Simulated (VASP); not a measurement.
# TaN in VASP: a series of runs, part 2 of 4

VASP 6.6.1.

## (3) Electric field gradients, PBE (11.17 Å³/atom)

This run uses another cell than the first one, of 11.17 Å³/atom.

Input file INCAR:

```
PREC = Accurate
ENCUT = 520
EDIFF = 1E-8
ISMEAR = -1
SIGMA = 0.03
LREAL = F
LASPH = T
NELM = 60
ALGO = Normal
ISIF = 2
LWAVE = F
LCHARG = F
GGA = PE
LEFG = T
NBANDS = 33
```

Input file KPOINTS:

```
Automatic mesh
0
Gamma
  5 5 8
```

Input file POSCAR:

```
TaN
1.0
    5.1676579916      0.0000000000      0.0000000000
   -2.5838289958      4.4753230988      0.0000000000
    0.0000000000      0.0000000000      2.8982741748
Ta N
3 3
Direct
    0.0000000000      0.0000000000      0.0000000000
    0.3333333333      0.6666666667      0.5000000000
    0.6666666667      0.3333333333      0.5000000000
    0.5000000000      0.0000000000      0.0000000000
    0.5000000000      0.5000000000      0.0000000000
    0.0000000000      0.5000000000      0.0000000000
```

Potentials or basis: VASP PAW PBE potentials, release 64 (Ta_pv, N).

Command:

```console
$ cat potpaw_PBE.64/Ta_pv/POTCAR potpaw_PBE.64/N/POTCAR > POTCAR
$ mpirun -np 1 vasp_std > vasp.out
```

OUTCAR:

```text
PREC = Accurate
   ENCUT = 520
   EDIFF = 1E-8
   ISMEAR = -1
   LREAL = F
   LASPH = T
   NELM = 60
   ISIF = 2
   GGA = PE

 ion  position               nearest neighbor table
   1  0.000  0.000  0.000-   4 2.58   4 2.58   6 2.58   6 2.58   5 2.58   5 2.58   3 3.32   3 3.32
                             2 3.32   2 3.32   2 3.32   3 3.32   2 3.32   3 3.32   2 3.32   3 3.32
   2  0.333  0.667  0.500-   6 2.08   6 2.08   4 2.08   4 2.08   5 2.08   5 2.08   3 2.98   3 2.98
                             3 2.98   1 3.32   1 3.32   1 3.32   1 3.32   1 3.32   1 3.32
   3  0.667  0.333  0.500-   6 2.08   6 2.08   4 2.08   4 2.08   5 2.08   5 2.08   2 2.98   2 2.98
                             2 2.98   1 3.32   1 3.32   1 3.32   1 3.32   1 3.32   1 3.32
   4  0.500  0.000  0.000-   2 2.08   3 2.08   2 2.08   3 2.08   1 2.58   1 2.58
   5  0.500  0.500  0.000-   2 2.08   3 2.08   2 2.08   3 2.08   1 2.58   1 2.58
   6  0.000  0.500  0.000-   2 2.08   3 2.08   2 2.08   3 2.08   1 2.58   1 2.58

  LATTYP: Found a hexagonal cell.
 ALAT       =     5.1676579916
 C/A-ratio  =     0.5608486822

  Lattice vectors:

 A1 = (   5.1676579916,   0.0000000000,   0.0000000000)
 A2 = (  -2.5838289958,   4.4753230988,   0.0000000000)
 A3 = (   0.0000000000,   0.0000000000,   2.8982741748)

Analysis of symmetry for initial positions (statically):
=====================================================================
 Subroutine PRICEL returns:
 Original cell was already a primitive cell.

 Routine SETGRP: Setting up the symmetry group for a
 hexagonal supercell.

 Subroutine GETGRP returns: Found 24 space group operations
 (whereof 24 operations were pure point group operations)
 out of a pool of 24 trial point group operations.

The static configuration has the point symmetry D_6h.

Analysis of symmetry for dynamics (positions and initial velocities):
=====================================================================
 Subroutine PRICEL returns:
 Original cell was already a primitive cell.

 Routine SETGRP: Setting up the symmetry group for a
 hexagonal supercell.

 Subroutine GETGRP returns: Found 24 space group operations
 (whereof 24 operations were pure point group operations)
 out of a pool of 24 trial point group operations.

The dynamic configuration has the point symmetry D_6h.

 Subroutine INISYM returns: Found 24 space group operations
 (whereof 24 operations are pure point group operations),
 and found     1 'primitive' translations

----------------------------------------------------------------------------------------

                                     Primitive cell

  volume of cell :      67.0282

  direct lattice vectors                    reciprocal lattice vectors
     5.167657992  0.000000000  0.000000000     0.193511258  0.111723777  0.000000000
    -2.583828996  4.475323099  0.000000000     0.000000000  0.223447554  0.000000000
     0.000000000  0.000000000  2.898274175     0.000000000  0.000000000  0.345032919

  length of vectors
     5.167657992  5.167657992  2.898274175     0.223447554  0.223447554  0.345032919

[... 112 lines left out ...]
   GGA     = PE    functional components
   LHFCALC =     F    Hartree Fock is set to
   AEXX    =    0.0000 exact exchange contribution
   IVDW    =     0    specifies the selected vdW correction
   LEPSILON=     F    determine dielectric tensor
   LRPA    =     F    only Hartree local field effects (RPA)
 non-spin polarized calculation
  energy-cutoff  :      520.00
  volume of cell :       67.03
 maximum number of plane-waves:      1826
 NGX is ok and might be reduce to    40

 number of electron      47.9999996 magnetization

 Free energy of the ion-electron system (eV)
  ---------------------------------------------------
  ext. energy  EPLUGINS =         0.00000000
  ---------------------------------------------------
  free energy    TOTEN  =       -64.66813187 eV

  energy without entropy =      -64.66509385  energy(sigma->0) =      -64.66661286

 E-fermi :   8.3501     XC(G=0): -13.1112

 val. band max:        8.3296931990   @ k =   0.0000   0.0000   0.3750
 cond. band min:       8.4022440956   @ k =   0.2000   0.0000   0.2500
 fundamental gap:      0.0725508966
 Fermi energy:         8.3501432620

 k-point     1 :       0.0000    0.0000    0.0000
  band No.  band energies     occupation
      1     -27.8821      2.00000
      2     -27.8821      2.00000
      3     -27.4783      2.00000
      4     -27.4783      2.00000
      5     -27.2442      2.00000
      6     -27.1363      2.00000
[... 853 lines left out ...]
     32      12.3496      0.00000
     33      13.8193      0.00000

 [... further k-points ...]

------------------------ aborting loop because EDIFF is reached ----------------------------------------

  FORCE on cell =-STRESS in cart. coord.  units (eV):
  Direction    XX          YY          ZZ          XY          YZ          ZX
  --------------------------------------------------------------------------------------
  -------------------------------------------------------------------------------------
  Total        5.8225425      5.8225425      6.9041031      0.0000000      0.0000000      0.0000000
  in kB      139.1764078    139.1764078    165.0289849      0.0000000      0.0000000      0.0000000
  external PRESSURE =     147.7939335 kB  Pullay stress =       0.0000000 kB

 VOLUME and BASIS-vectors are now :
 -----------------------------------------------------------------------------
  energy-cutoff  :      520.00
  volume of cell :       67.03
      direct lattice vectors                 reciprocal lattice vectors
     5.167657992  0.000000000  0.000000000     0.193511258  0.111723777  0.000000000
    -2.583828996  4.475323099  0.000000000     0.000000000  0.223447554  0.000000000
     0.000000000  0.000000000  2.898274175     0.000000000  0.000000000  0.345032919

 POSITION                                       TOTAL-FORCE (eV/Angst)
 -----------------------------------------------------------------------------------
      0.00000      0.00000      0.00000        -0.000000      0.000000      0.000000
     -0.00000      2.98355      1.44914         0.000000     -0.000000      0.000000
      2.58383      1.49177      1.44914        -0.000000     -0.000000     -0.000000
      2.58383      0.00000      0.00000        -0.000000      0.000000      0.000000
      1.29191      2.23766      0.00000         0.000000      0.000000      0.000000
     -1.29191      2.23766      0.00000         0.000000      0.000000      0.000000
 -----------------------------------------------------------------------------------
    total drift:                               -0.000000      0.000000     -0.000000

  FREE ENERGIE OF THE ION-ELECTRON SYSTEM (eV)
  ---------------------------------------------------
  free  energy   TOTEN  =       -64.6681318684 eV

  energy  without entropy=      -64.6650938523  energy(sigma->0) =      -64.66661286

 Electric field gradients (V/A^2)
---------------------------------------------------------------------
 ion       V_xx      V_yy      V_zz      V_xy      V_xz      V_yz
---------------------------------------------------------------------
   1     172.232   172.232  -344.465    -0.000     0.000     0.000
   2     186.124   186.125  -372.249     0.000     0.000    -0.000
   3     186.124   186.125  -372.249     0.000     0.000    -0.000
   4      33.149   -28.691    -4.459    -0.000     0.000     0.000
   5     -13.231    17.690    -4.460    26.778     0.000    -0.000
   6     -13.230    17.689    -4.459   -26.778    -0.000    -0.000
---------------------------------------------------------------------

 Electric field gradients after diagonalization (V/A^2)
 (convention: |V_zz| > |V_xx| > |V_yy|)
----------------------------------------------------------------------
 ion       V_xx      V_yy      V_zz     asymmetry (V_yy - V_xx)/ V_zz
----------------------------------------------------------------------
   1     172.233   172.232  -344.465       0.000
   2     186.125   186.124  -372.249       0.000
   3     186.125   186.124  -372.249       0.000
   4     -28.691    -4.459    33.149       0.731
   5     -28.691    -4.460    33.151       0.731
   6     -28.691    -4.459    33.149       0.731
----------------------------------------------------------------------

           NMR quadrupolar parameters

 Cq : quadrupolar parameter    Cq=e*Q*V_zz/h
 eta: asymmetry parameters     (V_yy - V_xx)/ V_zz
 Q  : nuclear electric quadrupole moment in mb (millibarn)
----------------------------------------------------------------------
 ion       Cq(MHz)       eta       Q (mb)
----------------------------------------------------------------------
   1      -0.833       0.000       1.000
   2      -0.900       0.000       1.000
   3      -0.900       0.000       1.000
   4       0.080       0.731       1.000
   5       0.080       0.731       1.000
   6       0.080       0.731       1.000
----------------------------------------------------------------------
```

OSZICAR:

```text
N       E                     dE             d eps       ncg     rms          rms(c)
DAV:   1     0.453725754436E+03    0.45373E+03   -0.26002E+04  1650   0.153E+03
DAV:   2    -0.454955969899E+02   -0.49922E+03   -0.47488E+03  1908   0.452E+02
DAV:   3    -0.747866209781E+02   -0.29291E+02   -0.28709E+02  2026   0.106E+02
DAV:   4    -0.753760928965E+02   -0.58947E+00   -0.58518E+00  2107   0.146E+01
DAV:   5    -0.753893476104E+02   -0.13255E-01   -0.13238E-01  2100   0.175E+00    0.474E+01
DAV:   6    -0.651937874870E+02    0.10196E+02   -0.47443E+01  2102   0.387E+01    0.204E+01
DAV:   7    -0.648554384773E+02    0.33835E+00   -0.37899E+00  2085   0.142E+01    0.117E+01
DAV:   8    -0.646983528362E+02    0.15709E+00   -0.62356E-01  2083   0.510E+00    0.409E+00
DAV:   9    -0.646696386442E+02    0.28714E-01   -0.79961E-02  2036   0.256E+00    0.474E-01
DAV:  10    -0.646684774277E+02    0.11612E-02   -0.17128E-02  2072   0.720E-01    0.217E-01
DAV:  11    -0.646681462920E+02    0.33114E-03   -0.28048E-03  2072   0.346E-01    0.485E-02
DAV:  12    -0.646681331675E+02    0.13124E-04   -0.17088E-04  2044   0.926E-02    0.204E-02
DAV:  13    -0.646681317453E+02    0.14221E-05   -0.95094E-06  2023   0.217E-02    0.544E-03
DAV:  14    -0.646681320320E+02   -0.28663E-06   -0.14732E-06  2147   0.734E-03    0.269E-03
DAV:  15    -0.646681318744E+02    0.15760E-06   -0.38729E-07  2080   0.391E-03    0.302E-04
DAV:  16    -0.646681318684E+02    0.59918E-08   -0.14383E-08  1495   0.819E-04
   1 F= -.64668132E+02 E0= -.64666613E+02  d E =-.303802E-02
```

stdout:

```text
POSCAR found type information on POSCAR TaN
 POSCAR found :  2 types and       6 ions
 scaLAPACK will be used
 LDA part: xc-table for (Slater+PW92), standard interpolation
 POSCAR, INCAR and KPOINTS ok, starting setup
 FFT: planning ... GRIDC
 FFT: planning ... GRID_SOFT
 FFT: planning ... GRID
 WAVECAR not read
 entering main loop
ion   1

ion   2

ion   3

ion   4

ion   5

ion   6
```

It took 60 s on 1 thread of Intel Xeon Platinum 8259CL at 2.50GHz (Skylake/Cascade Lake), shared host; peak memory 0.21 GiB.

Results:

```
Free energy                             : -64.6681 eV
Pressure                                : 14.8 GPa
Band gap on the k mesh                  : zero (bands 24 and 25 overlap by 2.17 eV)
Largest electric field gradient by atom : Ta -344.5, -372.2 (each value once); N +33.1, +33.2 (each value once) V/Å²
```

Stress tensor (GPa, compression positive):
```
13.92  0.00  0.00
 0.00 13.92  0.00
 0.00  0.00 16.50
```

Electric field gradients, principal values (V/Å²):
```tsv
atom	least	middle	greatest (by size)
1 Ta	172.232	172.233	-344.465
2 Ta	186.124	186.125	-372.249
3 Ta	186.124	186.125	-372.249
4 N	-4.459	-28.691	33.149
5 N	-4.460	-28.691	33.151
6 N	-4.459	-28.691	33.149
```

Caveat: the cell stands under pressure; without QUAD_EFG the Cq values of the log hold for a quadrupole moment of 1 mb, not for the nuclei; spin-orbit coupling is left out, which moves the levels of the heavy elements.

## (4) Electric field gradients, PBE (11.51 Å³/atom)

This run uses another cell than the first one, of 11.51 Å³/atom.

Input file INCAR:

```
PREC     = Accurate       # precision mode
ENCUT    = 520            # plane-wave cutoff, eV
EDIFF    = 1E-8           # SCF threshold, eV
ISMEAR   = -1             # smearing method
SIGMA    = 0.03           # smearing width, eV
LREAL    = False          # projectors in reciprocal space
LASPH    = True           # aspherical terms in the spheres
NELM     = 100            # most SCF steps
ALGO     = Normal         # electronic algorithm
ISIF     = 2              # what is computed and relaxed
LWAVE    = False          # write WAVECAR
LCHARG   = False          # write CHGCAR
GGA      = PE             # functional
LEFG     = True         
NBANDS   = 33             # bands
```

Input file KPOINTS:

```
regular mesh
0
Gamma
  5 5 8
```

POSCAR: that of step 3 with these lines changed.

```diff
@@ -2,5 +2,5 @@
 1.0
-    5.1676579916      0.0000000000      0.0000000000
-   -2.5838289958      4.4753230988      0.0000000000
-    0.0000000000      0.0000000000      2.8982741748
+    5.2193379999      0.0000000000      0.0000000000
+   -2.6096690000      4.5200792989      0.0000000000
+    0.0000000000      0.0000000000      2.9272588394
 Ta N
```

Potentials or basis: VASP PAW PBE potentials, release 64 (Ta_pv, N).

Command:

```console
$ cat potpaw_PBE.64/Ta_pv/POTCAR potpaw_PBE.64/N/POTCAR > POTCAR
$ mpirun -np 1 vasp_std > vasp.out
```

OUTCAR:

```text
PREC = Accurate
   ENCUT = 520
   EDIFF = 1E-8
   ISMEAR = -1
   LREAL = False
   LASPH = True
   NELM = 100
   ISIF = 2
   GGA = PE

 ion  position               nearest neighbor table
   1  0.000  0.000  0.000-   4 2.61   4 2.61   5 2.61   5 2.61   6 2.61   6 2.61   3 3.35   3 3.35
                             2 3.35   2 3.35   2 3.35   3 3.35   2 3.35   3 3.35   2 3.35   3 3.35
   2  0.333  0.667  0.500-   6 2.10   6 2.10   4 2.10   4 2.10   5 2.10   5 2.10   3 3.01   3 3.01
                             3 3.01   1 3.35   1 3.35   1 3.35   1 3.35   1 3.35   1 3.35
   3  0.667  0.333  0.500-   6 2.10   6 2.10   4 2.10   4 2.10   5 2.10   5 2.10   2 3.01   2 3.01
                             2 3.01   1 3.35   1 3.35   1 3.35   1 3.35   1 3.35   1 3.35
   4  0.500  0.000  0.000-   2 2.10   3 2.10   2 2.10   3 2.10   1 2.61   1 2.61
   5  0.500  0.500  0.000-   2 2.10   3 2.10   2 2.10   3 2.10   1 2.61   1 2.61
   6  0.000  0.500  0.000-   2 2.10   3 2.10   2 2.10   3 2.10   1 2.61   1 2.61

  LATTYP: Found a hexagonal cell.
 ALAT       =     5.2193379999
 C/A-ratio  =     0.5608486822

  Lattice vectors:

 A1 = (   5.2193379999,   0.0000000000,   0.0000000000)
 A2 = (  -2.6096690000,   4.5200792989,   0.0000000000)
 A3 = (   0.0000000000,   0.0000000000,   2.9272588394)

Analysis of symmetry for initial positions (statically):
[... 1084 lines left out ...]
  ---------------------------------------------------
  free  energy   TOTEN  =       -64.7909096283 eV

  energy  without entropy=      -64.7882352790  energy(sigma->0) =      -64.78957245

 Electric field gradients (V/A^2)
---------------------------------------------------------------------
 ion       V_xx      V_yy      V_zz      V_xy      V_xz      V_yz
---------------------------------------------------------------------
   1     170.657   170.657  -341.314     0.000    -0.000    -0.000
   2     177.092   177.093  -354.186     0.000     0.000    -0.000
   3     177.092   177.093  -354.186     0.000     0.000    -0.000
   4      31.915   -27.930    -3.984    -0.001     0.000     0.000
   5     -12.969    16.954    -3.985    25.914     0.000    -0.000
   6     -12.968    16.952    -3.984   -25.914    -0.000    -0.000
---------------------------------------------------------------------

 Electric field gradients after diagonalization (V/A^2)
 (convention: |V_zz| > |V_xx| > |V_yy|)
----------------------------------------------------------------------
 ion       V_xx      V_yy      V_zz     asymmetry (V_yy - V_xx)/ V_zz
----------------------------------------------------------------------
   1     170.657   170.657  -341.314       0.000
   2     177.093   177.092  -354.186       0.000
   3     177.093   177.092  -354.186       0.000
   4     -27.930    -3.984    31.915       0.750
   5     -27.930    -3.985    31.915       0.750
   6     -27.930    -3.984    31.915       0.750
----------------------------------------------------------------------

           NMR quadrupolar parameters

 Cq : quadrupolar parameter    Cq=e*Q*V_zz/h
 eta: asymmetry parameters     (V_yy - V_xx)/ V_zz
 Q  : nuclear electric quadrupole moment in mb (millibarn)
----------------------------------------------------------------------
 ion       Cq(MHz)       eta       Q (mb)
----------------------------------------------------------------------
   1      -0.825       0.000       1.000
   2      -0.856       0.000       1.000
   3      -0.856       0.000       1.000
   4       0.077       0.750       1.000
   5       0.077       0.750       1.000
   6       0.077       0.750       1.000
----------------------------------------------------------------------
```

OSZICAR:

```text
N       E                     dE             d eps       ncg     rms          rms(c)
DAV:   1     0.440029402193E+03    0.44003E+03   -0.26016E+04  1650   0.152E+03
DAV:   2    -0.463343925161E+02   -0.48636E+03   -0.46354E+03  1883   0.444E+02
DAV:   3    -0.749583352745E+02   -0.28624E+02   -0.28045E+02  2028   0.103E+02
DAV:   4    -0.755724936350E+02   -0.61416E+00   -0.60872E+00  2092   0.145E+01
DAV:   5    -0.755874498679E+02   -0.14956E-01   -0.14941E-01  2075   0.179E+00    0.446E+01
DAV:   6    -0.653798236918E+02    0.10208E+02   -0.49243E+01  2086   0.386E+01    0.191E+01
DAV:   7    -0.649815129211E+02    0.39831E+00   -0.38082E+00  2138   0.140E+01    0.112E+01
DAV:   8    -0.648273672807E+02    0.15415E+00   -0.68795E-01  2087   0.506E+00    0.406E+00
DAV:   9    -0.647924973958E+02    0.34870E-01   -0.92942E-02  2081   0.277E+00    0.486E-01
DAV:  10    -0.647911972217E+02    0.13002E-02   -0.17814E-02  2062   0.714E-01    0.220E-01
DAV:  11    -0.647909320228E+02    0.26520E-03   -0.27010E-03  2101   0.333E-01    0.509E-02
DAV:  12    -0.647909103349E+02    0.21688E-04   -0.20315E-04  2059   0.955E-02    0.215E-02
DAV:  13    -0.647909095287E+02    0.80621E-06   -0.10509E-05  2096   0.219E-02    0.487E-03
DAV:  14    -0.647909097849E+02   -0.25621E-06   -0.13555E-06  2122   0.690E-03    0.250E-03
DAV:  15    -0.647909096306E+02    0.15433E-06   -0.37388E-07  2079   0.380E-03    0.275E-04
DAV:  16    -0.647909096283E+02    0.22669E-08   -0.14072E-08  1320   0.780E-04
   1 F= -.64790910E+02 E0= -.64789572E+02  d E =-.267435E-02
```

Wall time 59 s (1 thread of Intel Xeon Platinum 8259CL at 2.50GHz (Skylake/Cascade Lake), shared host); peak memory 0.21 GiB.

What came out:

| Property | Result |
| --- | --- |
| Free energy | -64.7909 eV |
| Pressure | 4.6 GPa |
| Band gap on the k mesh | zero (bands 24 and 25 overlap by 2.07 eV) |
| Largest electric field gradient by atom | Ta -341.3, -354.2 (each value once); N +31.9 V/Å² |

Stress tensor (GPa, compression positive):
```
4.92 0.00 0.00
0.00 4.92 0.00
0.00 0.00 3.87
```

Electric field gradients, principal values (V/Å²):
```tsv
atom	least	middle	greatest (by size)
1 Ta	170.657	170.657	-341.314
2 Ta	177.092	177.093	-354.186
3 Ta	177.092	177.093	-354.186
4 N	-3.984	-27.930	31.915
5 N	-3.985	-27.930	31.915
6 N	-3.984	-27.930	31.915
```

Caveat: the cell stands under pressure; without QUAD_EFG the Cq values of the log hold for a quadrupole moment of 1 mb, not for the nuclei; spin-orbit coupling is left out, which moves the levels of the heavy elements.

[end of part 2 of 4]

The gap in the log of VASP goes by the Fermi energy; the results here count the filled bands.